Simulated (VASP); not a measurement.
Write the native input for VASP 6.6.1 that does the following.

| Quantity | Value |
| --- | --- |
| Task | single point |
| Functional | PBE |
| Potentials or basis | VASP PAW PBE potentials, release 64 (K_sv, Rb_sv, Pb_d, Cd) |
| Cutoff | 400 eV |
| k mesh | 3 × 2 × 3 |
| Occupations | gaussian, width 0.1 eV |
| Spin | no spin polarisation |
| Dipole correction | no |
| Further INCAR settings | ALGO = Normal; EDIFF = 1e-06; NBANDS = 54 |

The structure of K3RbCd2Pb2 lies in POSCAR:

```
K3RbCd2Pb2
1.0
   -6.3231220000      0.0597360000     -0.0001800000
    0.0399360000     -4.2402590000      5.5080410000
   -0.0396310000      4.0878050000      5.3883330000
K Rb Pb Cd
3 1 2 2
Direct
    0.7538822348      0.3568148294      0.9636752200
    0.7301145516      0.9289520268      0.6639561010
    0.2225824939      0.7237429214      0.9121680825
    0.2513039506      0.0303366558      0.3057199120
    0.7343122788      0.7802354349      0.2354812538
    0.2438739063      0.2214572863      0.8240936639
    0.0214436654      0.4698842625      0.4917964566
    0.4542421405      0.5315114871      0.4884300396
```

These files were run (other wordings do the same):

INCAR

```
  ALGO = Normal
  EDIFF = 1E-6
  ENCUT = 400
  GGA = PE
  GGA_COMPAT = False
  ISIF = 2
  ISMEAR = 0
  LASPH = True
  LCHARG = False
  LREAL = False
  LWAVE = False
  NBANDS = 54
  NELM = 120
  PREC = Accurate
  SIGMA = 0.1
```

KPOINTS

```
k-points
0
Gamma
  3 2 3
```

Potentials or basis: VASP PAW PBE potentials, release 64 (K_sv, Rb_sv, Pb_d, Cd).

The run is started by

```bash
$ cat potpaw_PBE.64/K_sv/POTCAR potpaw_PBE.64/Rb_sv/POTCAR potpaw_PBE.64/Pb_d/POTCAR potpaw_PBE.64/Cd/POTCAR > POTCAR
$ mpirun -np 1 vasp_std > vasp.out
```

Results of the run:

```yaml
Pressure: 3.2 GPa
Largest_force: 1.139 eV/Å
```

Caveat: the k points lie up to 0.47 Å⁻¹ apart; forces of over 1 eV/Å act on the atoms, so gaps and moduli don't describe the material at rest.

Wall time 2.1 min on 1 thread of Intel Xeon 8481C, on a shared host, peak memory 0.35 GiB.
